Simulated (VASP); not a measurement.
# Ni (Fd-3m) in VASP: a series of runs

The runs below take Ni through relaxation of cell and atoms, single point, with BLYP.

All numbers are computed with VASP 6.6.1; they aren't measurements. Logs are shortened: lines on timing, memory, paths and dates and some standing lists are left out, and cuts for length are marked.

## Step 1: The cell of the first run

It takes space group Fd-3m (No. 227, cubic). Conventional cell: a = 4.907 Å, b = 4.907 Å, c = 4.907 Å, α = 90.00°, β = 90.00°, γ = 90.00°. Within 2.8 Å of Ni (site symmetry -43m) lie 4 Ni at 2.12 Å.

This isn't the form of Ni at room conditions, which is fcc.

## Step 2: Relaxation of cell and atoms, BLYP

File INCAR:

```
  PREC = Accurate
  ENCUT = 600
  EDIFF = 1E-6
  ISMEAR = -1
  SIGMA = 0.1
  LREAL = F
  LASPH = T
  NELM = 100
  ALGO = Normal
  ISIF = 3
  LWAVE = F
  LCHARG = F
  GGA = B5
  ALDAX = 1.0
  AGGAX = 1.0
  AGGAC = 1.0
  ALDAC = 0.0
  IBRION = 2
  NSW = 80
  EDIFFG = -0.01
```

File KPOINTS:

```
regular mesh
0
Gamma
  11 11 11
```

File POSCAR:

```
Ni
1.0
    0.0000000000      2.4534603088      2.4534603088
    2.4534603088      0.0000000000      2.4534603088
    2.4534603088      2.4534603088      0.0000000000
Ni
2
Direct
    0.1250000000      0.1250000000      0.1250000000
    0.8750000000      0.8750000000      0.8750000000
```

Potentials or basis: VASP PAW PBE potentials, release 64 (Ni).

Launch:

```bash
cat potpaw_PBE.64/Ni/POTCAR > POTCAR
mpirun -np 1 vasp_std > vasp.out
```

OUTCAR:

```text
PREC = Accurate
   ENCUT = 600
   EDIFF = 1E-6
   ISMEAR = -1
   LREAL = F
   LASPH = T
   NELM = 100
   ISIF = 3
   GGA = B5
   IBRION = 2
   NSW = 80
   EDIFFG = -0.01

 ion  position               nearest neighbor table
   1  0.125  0.125  0.125-   2 2.12   2 2.12   2 2.12   2 2.12
   2  0.875  0.875  0.875-   1 2.12   1 2.12   1 2.12   1 2.12

  LATTYP: Found a face centered cubic cell.
 ALAT       =     4.9069206176

  Lattice vectors:

 A1 = (   0.0000000000,   2.4534603088,   2.4534603088)
 A2 = (   2.4534603088,   0.0000000000,   2.4534603088)
 A3 = (   2.4534603088,   2.4534603088,   0.0000000000)

Analysis of symmetry for initial positions (statically):
=====================================================================
 Subroutine PRICEL returns:
 Original cell was already a primitive cell.

 Routine SETGRP: Setting up the symmetry group for a
 face centered cubic supercell.

 Subroutine GETGRP returns: Found 48 space group operations
 (whereof 12 operations were pure point group operations)
 out of a pool of 48 trial point group operations.

The static configuration has the point symmetry D_3d.
 The point group associated with its full space group is O_h .

Analysis of symmetry for dynamics (positions and initial velocities):
=====================================================================
 Subroutine PRICEL returns:
 Original cell was already a primitive cell.

 Routine SETGRP: Setting up the symmetry group for a
 face centered cubic supercell.

 Subroutine GETGRP returns: Found 48 space group operations
 (whereof 12 operations were pure point group operations)
 out of a pool of 48 trial point group operations.

The dynamic configuration has the point symmetry D_3d.
 The point group associated with its full space group is O_h .

 Subroutine INISYM returns: Found 48 space group operations
 (whereof 12 operations are pure point group operations),
 and found     1 'primitive' translations

----------------------------------------------------------------------------------------

                                     Primitive cell

  volume of cell :      29.5370

  direct lattice vectors                    reciprocal lattice vectors
     0.000000000  2.453460309  2.453460309    -0.203793800  0.203793800  0.203793800
     2.453460309  0.000000000  2.453460309     0.203793800 -0.203793800  0.203793800
     2.453460309  2.453460309  0.000000000     0.203793800  0.203793800 -0.203793800

  length of vectors
     3.469716843  3.469716843  3.469716843     0.352981216  0.352981216  0.352981216

  position of ions in fractional coordinates (direct lattice)
     0.125000000  0.125000000  0.125000000
[... 34 lines left out ...]
            Coordinates               Weight
  0.000000  0.000000  0.000000      1.000000
  0.090909  0.000000  0.000000      8.000000
  0.181818  0.000000  0.000000      8.000000
  0.272727  0.000000  0.000000      8.000000
  0.363636  0.000000  0.000000      8.000000
  0.454545  0.000000  0.000000      8.000000
[... 16 lines left out ...]
 -0.272727  0.181818  0.000000     24.000000
 -0.181818  0.181818  0.000000     12.000000
 [... further k-points ...]
   k-points           NKPTS =     56   k-points in BZ     NKDIM =     56   number of bands    NBANDS=     14
   number of dos      NEDOS =    301   number of ions     NIONS =      2
   total plane-waves  NPLWV =  21952
   dimension x,y,z NGX =    28 NGY =   28 NGZ =   28
   dimension x,y,z NGXF=    56 NGYF=   56 NGZF=   56
   ions per type =               2
   NGX,Y,Z   is equivalent  to a cutoff of  13.42, 13.42, 13.42 a.u.
   NGXF,Y,Z  is equivalent  to a cutoff of  26.83, 26.83, 26.83 a.u.
 SYSTEM =  unknown system
   PREC   = accura    normal or accurate (medium, high low for compatibility)
   ISTART =      0    job   : 0-new  1-cont  2-samecut
   ICHARG =      2    charge: 1-file 2-atom 10-const
   ISPIN  =      1    spin polarized calculation?
   LNONCOLLINEAR =      F non collinear calculations
   LSORBIT =      F    spin-orbit coupling
   LASPH  =      T    aspherical Exc in radial PAW
   ENCUT  =  600.0 eV  44.10 Ry    6.64 a.u.   6.93  6.93  6.93*2*pi/ulx,y,z
   NELM   =    100;   NELMIN=  2; NELMDL= -5     # of ELM steps
   EDIFF  = 0.1E-05   stopping-criterion for ELM
   LREAL  =      F    real-space projection
   EDIFFG = -.1E-01   stopping-criterion for IOM
   NSW    =     80    number of steps for IOM
   IBRION =      2    ionic relax: 0-MD 1-quasi-New 2-CG
   NFREE  =      1    steps in history (QN), initial steepest desc. (CG)
   ISIF   =      3    stress and relaxation
   ISYM   =      2    0-nonsym 1-usesym 2-fastsym
   POTIM  = 0.5000    time-step for ionic-motion
   TEBEG  =    0.0;   TEEND  =   0.0 temperature during run
   PSTRESS=    0.0 pullay stress
   NELECT =      20.0000    total number of electrons
   NUPDOWN=      -1.0000    fix difference up-down
   EMIN   =  10.00;   EMAX   =-10.00  energy-range for DOS
   EFERMI =   0.00;   METHOD = LEGACY
   ISMEAR =    -1;   SIGMA  =   0.10  broadening in eV -4-tet -1-fermi 0-gaus
   EFERMI_NEDOS =   21; number of points for ismear=-14 and -15
   IALGO  =     38    algorithm
   IMIX   =      4    mixing-type and parameters
     AMIX     =   0.40;   BMIX     =  1.00
     AMIX_MAG =   1.60;   BMIX_MAG =  1.00
  volume/ion in A,a.u.               =      14.77        99.66
  Fermi-wavevector in a.u.,A,eV,Ry     =   1.437570  2.716614 28.117919  2.066609
  Thomas-Fermi vector in A             =   2.556633
   LORBIT       =      0    0 simple, 1 ext, 2 COOP (PROOUT), +10 PAW based schemes
   GGA     = B5    functional components
   LHFCALC =     F    Hartree Fock is set to
   AEXX    =    0.0000 exact exchange contribution
   IVDW    =     0    specifies the selected vdW correction
   LEPSILON=     F    determine dielectric tensor
   LRPA    =     F    only Hartree local field effects (RPA)
 conjugate gradient relaxation of ions
 non-spin polarized calculation
  energy-cutoff  :      600.00
  volume of cell :       29.54
 maximum number of plane-waves:       998
   NGX = 13   NGY = 13   NGZ = 13

--------------------------------------- Ionic step        1  -------------------------------------------

 number of electron      20.0000015 magnetization

 Free energy of the ion-electron system (eV)
  ---------------------------------------------------
  ext. energy  EPLUGINS =         0.00000000
  ---------------------------------------------------
  free energy    TOTEN  =        -7.17679848 eV

  energy without entropy =       -6.97916931  energy(sigma->0) =       -7.07798389

 E-fermi :   6.1672     XC(G=0): -10.6297

 val. band max:        6.1593132735   @ k =  -0.3636   0.2727   0.0000
 cond. band min:       6.1702685170   @ k =  -0.4545   0.3636   0.0000
 fundamental gap:      0.0109552434
 Fermi energy:         6.1672272646
[... 968 lines left out ...]
--------------------------------------- Ionic step        5  -------------------------------------------

 number of electron      20.0000023 magnetization

 Free energy of the ion-electron system (eV)
  ---------------------------------------------------
  ext. energy  EPLUGINS =         0.00000000
  ---------------------------------------------------
  free energy    TOTEN  =        -7.44812194 eV

  energy without entropy =       -7.23029034  energy(sigma->0) =       -7.33920614

 E-fermi :   4.4505     XC(G=0):  -9.7879

 val. band max:        4.4501317374   @ k =   0.1818   0.1818   0.0000
 cond. band min:       4.4538108312   @ k =  -0.3636   0.3636   0.1818
 fundamental gap:      0.0036790938
 Fermi energy:         4.4505434812
[... 437 lines left out ...]
  FREE ENERGIE OF THE ION-ELECTRON SYSTEM (eV)
  ---------------------------------------------------
  free  energy   TOTEN  =        -7.4481219355 eV

  energy  without entropy=       -7.2302903416  energy(sigma->0) =       -7.33920614

 reached required accuracy - stopping structural energy minimisation
```

OSZICAR:

```text
N       E                     dE             d eps       ncg     rms          rms(c)
DAV:   1     0.102836861256E+03    0.10284E+03   -0.10519E+04  1576   0.212E+03
DAV:   2    -0.550038418142E+01   -0.10834E+03   -0.10294E+03  1580   0.299E+02
DAV:   3    -0.840382746030E+01   -0.29034E+01   -0.28392E+01  1706   0.712E+01
[... 44 lines left out ...]
DAV:   1    -0.745055589126E+01   -0.24631E-02   -0.24916E-02  1568   0.270E+00    0.447E-01
DAV:   2    -0.745063567687E+01   -0.79786E-04   -0.38229E-02  1568   0.323E+00    0.422E-01
DAV:   3    -0.744816796912E+01    0.24677E-02   -0.11508E-02  1568   0.182E+00    0.530E-02
DAV:   4    -0.744812265656E+01    0.45313E-04   -0.51347E-05  1616   0.686E-02    0.101E-02
DAV:   5    -0.744812193546E+01    0.72110E-06   -0.43494E-06  1662   0.194E-02
   5 F= -.74481219E+01 E0= -.73392061E+01  d E =-.296147E-04
```

Run time: 3.2 min. Hardware: 1 thread of Intel Xeon 8259CL, shared host; peak memory 0.18 GiB.

What came out:

| Item | Value |
| --- | --- |
| Free energy | -7.4481 eV |
| Relaxed volume | 17.46 Å³/atom |
| Relaxed cell | a = 3.669 Å, b = 3.669 Å, c = 3.669 Å, α = 60.00°, β = 60.00°, γ = 60.00° |
| Space group after relaxing (to 0.1 Å) | Fd-3m (No. 227) |
| Energy gained by relaxing | 135.7 meV/atom |
| Ionic steps | 5 |
| Pressure after relaxing | 0.0 GPa |
| Band gap on the k mesh | zero (bands 10 and 11 overlap by 0.27 eV) |

The path:
```csv
step,energy change (eV),largest force (eV/Å),pressure (GPa),volume (Å³)
1,0.0000,0.0000,18.92,29.54
2,-0.2286,0.0000,-4.71,37.64
3,-0.2713,0.0000,0.10,34.89
4,-0.2713,0.0000,-0.15,35.00
5,-0.2713,0.0000,0.02,34.92
```

Final structure:
```yaml
crystal:
  lattice:
    - [0.00000, 2.59430, 2.59430]
    - [2.59430, 0.00000, 2.59430]
    - [2.59430, 2.59430, 0.00000]
  atoms:
    - { symbol: Ni, position: [0.12500, 0.12500, 0.12500] }
    - { symbol: Ni, position: [0.87500, 0.87500, 0.87500] }
```

Caveat: the volume moved by over 15 % at a fixed basis, so the end points are rough; the PAW data sets were made with another functional, which shifts forces and pressure a little; the run has no spin polarisation. Spin polarisation is off, so any magnetic state and its effect on volume and gap are missing.

## Step 3: Single point, BLYP

This run uses another cell than the first one, of 17.43 Å³/atom.

File INCAR:

```
AGGAC = 1.0 ; AGGAX = 1.0
ALDAC = 0.0 ; ALDAX = 1.0
ALGO = Normal ; EDIFF = 1E-6
ENCUT = 520 ; GGA = B5
ISIF = 2 ; ISMEAR = -1
LASPH = True ; LCHARG = True
LELF = True ; LREAL = False
LVHAR = True ; LWAVE = False
NBANDS = 17 ; NELM = 60
PREC = Accurate ; SIGMA = 0.1
```

File KPOINTS:

```
k-points
0
Gamma
  17 17 17
```

File POSCAR:

```
Ni
1.0
    0.0000000000      2.5930166304      2.5930166304
    2.5930166304      0.0000000000      2.5930166304
    2.5930166304      2.5930166304      0.0000000000
Ni
2
Direct
    0.1250000000      0.1250000000      0.1250000000
    0.8750000000      0.8750000000      0.8750000000
```

Potentials or basis: VASP PAW PBE potentials, release 64 (Ni).

Launch:

```bash
cat potpaw_PBE.64/Ni/POTCAR > POTCAR
mpirun -np 1 vasp_std > vasp.out
```

OUTCAR:

```text
EDIFF = 1E-6
   ENCUT = 520
   GGA = B5
   ISIF = 2
   ISMEAR = -1
   LASPH = True
   LREAL = False
   NELM = 60
   PREC = Accurate

 ion  position               nearest neighbor table
   1  0.125  0.125  0.125-   2 2.25   2 2.25   2 2.25   2 2.25
   2  0.875  0.875  0.875-   1 2.25   1 2.25   1 2.25   1 2.25

  LATTYP: Found a face centered cubic cell.
 ALAT       =     5.1860332608

  Lattice vectors:

 A1 = (   0.0000000000,   2.5930166304,   2.5930166304)
 A2 = (   2.5930166304,   0.0000000000,   2.5930166304)
 A3 = (   2.5930166304,   2.5930166304,   0.0000000000)

Analysis of symmetry for initial positions (statically):
=====================================================================
 Subroutine PRICEL returns:
 Original cell was already a primitive cell.

 Routine SETGRP: Setting up the symmetry group for a
 face centered cubic supercell.

 Subroutine GETGRP returns: Found 48 space group operations
 (whereof 12 operations were pure point group operations)
 out of a pool of 48 trial point group operations.

The static configuration has the point symmetry D_3d.
 The point group associated with its full space group is O_h .

Analysis of symmetry for dynamics (positions and initial velocities):
=====================================================================
 Subroutine PRICEL returns:
 Original cell was already a primitive cell.

 Routine SETGRP: Setting up the symmetry group for a
 face centered cubic supercell.

 Subroutine GETGRP returns: Found 48 space group operations
 (whereof 12 operations were pure point group operations)
 out of a pool of 48 trial point group operations.

The dynamic configuration has the point symmetry D_3d.
 The point group associated with its full space group is O_h .

 Subroutine INISYM returns: Found 48 space group operations
[... 110 lines left out ...]
   EMIN   =  10.00;   EMAX   =-10.00  energy-range for DOS
   EFERMI =   0.00;   METHOD = LEGACY
   ISMEAR =    -1;   SIGMA  =   0.10  broadening in eV -4-tet -1-fermi 0-gaus
   EFERMI_NEDOS =   21; number of points for ismear=-14 and -15
   IALGO  =     38    algorithm
   IMIX   =      4    mixing-type and parameters
     AMIX     =   0.40;   BMIX     =  1.00
     AMIX_MAG =   1.60;   BMIX_MAG =  1.00
  volume/ion in A,a.u.               =      17.43       117.66
  Fermi-wavevector in a.u.,A,eV,Ry     =   1.360200  2.570406 25.172749  1.850145
  Thomas-Fermi vector in A             =   2.486883
   LORBIT       =      0    0 simple, 1 ext, 2 COOP (PROOUT), +10 PAW based schemes
   GGA     = B5    functional components
   LHFCALC =     F    Hartree Fock is set to
   AEXX    =    0.0000 exact exchange contribution
   IVDW    =     0    specifies the selected vdW correction
   LEPSILON=     F    determine dielectric tensor
   LRPA    =     F    only Hartree local field effects (RPA)
 non-spin polarized calculation
  energy-cutoff  :      520.00
  volume of cell :       34.87
 maximum number of plane-waves:       954
   NGX = 13   NGY = 13   NGZ = 13

 number of electron      20.0000024 magnetization

 Free energy of the ion-electron system (eV)
  ---------------------------------------------------
  ext. energy  EPLUGINS =         0.00000000
  ---------------------------------------------------
  free energy    TOTEN  =        -7.44960451 eV

  energy without entropy =       -7.23084054  energy(sigma->0) =       -7.34022252

 E-fermi :   4.4593     XC(G=0):  -9.7957

 val. band max:        4.4588276899   @ k =  -0.2941   0.2353   0.0588
 cond. band min:       4.4599995257   @ k =  -0.2941   0.2941   0.0000
 fundamental gap:      0.0011718358
 Fermi energy:         4.4592930043

 k-point     1 :       0.0000    0.0000    0.0000
  band No.  band energies     occupation
      1      -1.5511      2.00000
      2       2.0565      2.00000
      3       2.0565      2.00000
      4       2.1017      2.00000
      5       2.1017      2.00000
      6       2.1017      2.00000
[... 457 lines left out ...]
      4       2.1173      2.00000
      5       2.2473      2.00000
      6       2.3349      2.00000
[... 9 lines left out ...]
     16      17.7551      0.00000
     17      18.4017      0.00000

 [... further k-points ...]

------------------------ aborting loop because EDIFF is reached ----------------------------------------

  FORCE on cell =-STRESS in cart. coord.  units (eV):
  Direction    XX          YY          ZZ          XY          YZ          ZX
  --------------------------------------------------------------------------------------
  -------------------------------------------------------------------------------------
  Total        0.0213057      0.0213057      0.0213057     -0.0000000      0.0000000      0.0000000
  in kB        0.9789481      0.9789481      0.9789481     -0.0000000      0.0000000      0.0000000
  external PRESSURE =       0.9789481 kB  Pullay stress =       0.0000000 kB

 VOLUME and BASIS-vectors are now :
 -----------------------------------------------------------------------------
  energy-cutoff  :      520.00
  volume of cell :       34.87
      direct lattice vectors                 reciprocal lattice vectors
     0.000000000  2.593016630  2.593016630    -0.192825605  0.192825605  0.192825605
     2.593016630  0.000000000  2.593016630     0.192825605 -0.192825605  0.192825605
     2.593016630  2.593016630  0.000000000     0.192825605  0.192825605 -0.192825605

 POSITION                                       TOTAL-FORCE (eV/Angst)
 -----------------------------------------------------------------------------------
      0.64825      0.64825      0.64825         0.000000     -0.000000     -0.000000
      4.53778      4.53778      4.53778        -0.000000      0.000000      0.000000
 -----------------------------------------------------------------------------------
    total drift:                                0.000000      0.000000     -0.000000

  FREE ENERGIE OF THE ION-ELECTRON SYSTEM (eV)
  ---------------------------------------------------
  free  energy   TOTEN  =        -7.4496045082 eV

  energy  without entropy=       -7.2308405395  energy(sigma->0) =       -7.34022252
```

OSZICAR:

```text
N       E                     dE             d eps       ncg     rms          rms(c)
DAV:   1     0.947241516868E+02    0.94724E+02   -0.94206E+03  5618   0.148E+03
DAV:   2    -0.543118641565E+01   -0.10016E+03   -0.93646E+02  5612   0.241E+02
DAV:   3    -0.868540946773E+01   -0.32542E+01   -0.31804E+01  6259   0.596E+01
DAV:   4    -0.872306282276E+01   -0.37653E-01   -0.37639E-01  7214   0.576E+00
DAV:   5    -0.872388213693E+01   -0.81931E-03   -0.81928E-03  6430   0.754E-01    0.107E+01
DAV:   6    -0.883282685983E+01   -0.10894E+00   -0.14798E+01  6461   0.671E+01    0.113E+01
DAV:   7    -0.746185994576E+01    0.13710E+01   -0.57787E+00  6358   0.345E+01    0.149E+00
DAV:   8    -0.745298129083E+01    0.88787E-02   -0.32578E-02  5944   0.141E+00    0.673E-01
DAV:   9    -0.744964562378E+01    0.33357E-02   -0.67963E-03  8243   0.117E+00    0.132E-01
DAV:  10    -0.744960093879E+01    0.44685E-04   -0.28119E-04  6749   0.202E-01    0.198E-02
DAV:  11    -0.744960372307E+01   -0.27843E-05   -0.11256E-05  6377   0.261E-02    0.671E-03
DAV:  12    -0.744960450819E+01   -0.78512E-06   -0.53365E-07  5251   0.549E-03
   1 F= -.74496045E+01 E0= -.73402225E+01  d E =-.218764E+00
```

stdout:

```text
POSCAR found type information on POSCAR Ni
 POSCAR found :  1 types and       2 ions
 scaLAPACK will be used
 -----------------------------------------------------------------------------
|                                                                             |
|                                                                             |
|     You enforced a specific xc type in the INCAR file but a different       |
|     I HOPE YOU KNOW WHAT YOU ARE DOING!                                     |
|                                                                             |
 -----------------------------------------------------------------------------

 LDA part: xc-table for (Slater(with rela. corr.)+VWN5), standard interpolation
 POSCAR, INCAR and KPOINTS ok, starting setup
 FFT: planning ... GRIDC
 FFT: planning ... GRID_SOFT
 FFT: planning ... GRID
 WAVECAR not read
 entering main loop
```

Run time: 2 min. Hardware: 1 thread of Intel Xeon 8259CL, shared host; peak memory 0.21 GiB.

Results:

| Quantity | Value |
| --- | --- |
| Free energy | -7.4496 eV |
| Pressure | 0.1 GPa |
| Band gap on the k mesh | zero (bands 10 and 11 overlap by 0.27 eV) |

Levels at points of the mesh, in eV from the Fermi level:
```csv
k point,band 8,band 9,band 10,band 11,band 12,band 13
"(0.00, 0.00, 0.00)",-1.00,-1.00,-0.10,-0.10,11.47,11.47
```

Caveat: the PAW data sets were made with another functional, which shifts forces and pressure a little; the run has no spin polarisation. Spin polarisation is off, so any magnetic state and its effect on volume and gap are missing.
